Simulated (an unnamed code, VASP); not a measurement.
## One calculation of AlN, two programs

The input INCAR:

```
SYSTEM = AlN
PREC     = Accurate       ! precision mode
ENCUT    = 520            ! plane-wave cutoff, eV
EDIFF    = 1E-6           ! SCF threshold, eV
ISMEAR   = 0              ! smearing method
SIGMA    = 0.05           ! smearing width, eV
LREAL    = .False.        ! projectors in reciprocal space
LASPH    = .True.         ! aspherical terms in the spheres
NELM     = 100            ! most SCF steps
ALGO     = Normal         ! electronic algorithm
ISIF     = 2              ! what is computed and relaxed
LWAVE    = .False.        ! write WAVECAR
LCHARG   = .False.        ! write CHGCAR
GGA      = PE             ! functional
NBANDS   = 26             ! bands
```

The input KPOINTS:

```
Automatic mesh
0
Gamma
  6 6 6
  0 0 0
```

The input POSCAR:

```
AlN
1.0
    4.4025164325      0.0000000000      0.0000000000
    0.0000000000     -4.4025164325      0.0000000000
    0.0000000000      0.0000000000     -4.4025164325
Al N
4 4
Direct
   -0.0809495713     -0.1144799816     -0.0809495713
    0.5000000000      0.5000000000      0.0000000000
    0.5000000000      0.0000000000      0.5000000000
    0.0000000000      0.5000000000      0.5000000000
    0.7500000000      0.7500000000      0.7500000000
    0.2500000000      0.2500000000      0.7500000000
    0.2500000000      0.7500000000      0.2500000000
    0.7500000000      0.2500000000      0.2500000000
```

Input for the unnamed code:

```yaml
crystal:
  lattice:
    - [4.4025164325, 0.0, 0.0]
    - [0.0, -4.4025164325, 0.0]
    - [0.0, 0.0, -4.4025164325]
  atoms:
    - { symbol: Al, position: [-0.0809495713, -0.1144799816, -0.0809495713] }
    - { symbol: Al, position: [0.5, 0.5, 0.0] }
    - { symbol: Al, position: [0.5, 0.0, 0.5] }
    - { symbol: Al, position: [0.0, 0.5, 0.5] }
    - { symbol: "N", position: [0.75, 0.75, 0.75] }
    - { symbol: "N", position: [0.25, 0.25, 0.75] }
    - { symbol: "N", position: [0.25, 0.75, 0.25] }
    - { symbol: "N", position: [0.75, 0.25, 0.25] }
basis:
  ecutwfc: 420
kpoints:
  mp_grid: { grid: [6, 6, 6] }
hamiltonian:
  xc: pbe
  pseudopotentials: { kind: paw, paw: { folder: soft_1 } }
scf:
  occupations: { method: gaussian, width: 0.05 }
output:
  forces: true
  stress: true
  eigenvalues: true
```

Alike in both runs: task single point; functional PBE; k mesh 6 × 6 × 6; occupations gaussian, width 0.05 eV; no spin polarisation.

```csv
,VASP,unnamed code
version,VASP 6.6.1,unnamed code
potentials or method,"VASP PAW PBE potentials, release 64 (Al, N)","scalar-relativistic, plane waves, PAW"
plane-wave cutoff (eV),520,420
valence electrons in the cell,32,32
```

```csv
,VASP,unnamed code,unnamed code less VASP
gap on the k mesh at the Fermi level (eV),1.49,1.50,+0.004
least direct gap on the mesh (eV),1.67,1.68,+0.007
rms of the force components (eV/Å),17.219,18.191,+0.9718
```

Atom by atom the forces differ by 0.975 eV/Å (rms over components). With one functional, cell and mesh, what is left measures potentials, basis and numerics.

Cost of the runs:

- unnamed code: 14 s of wall time on 2 threads of an Arm Neoverse N1, started by `dft run input.yaml --threads 2 --pin off --max-ram 4096MiB --backend cpu --events-out ev --progress --plain --runs-dir out`.

Each run was timed once on a host shared with other jobs, which can slow it. A run may also have computed things that aren't shown. The unnamed code was a development build.
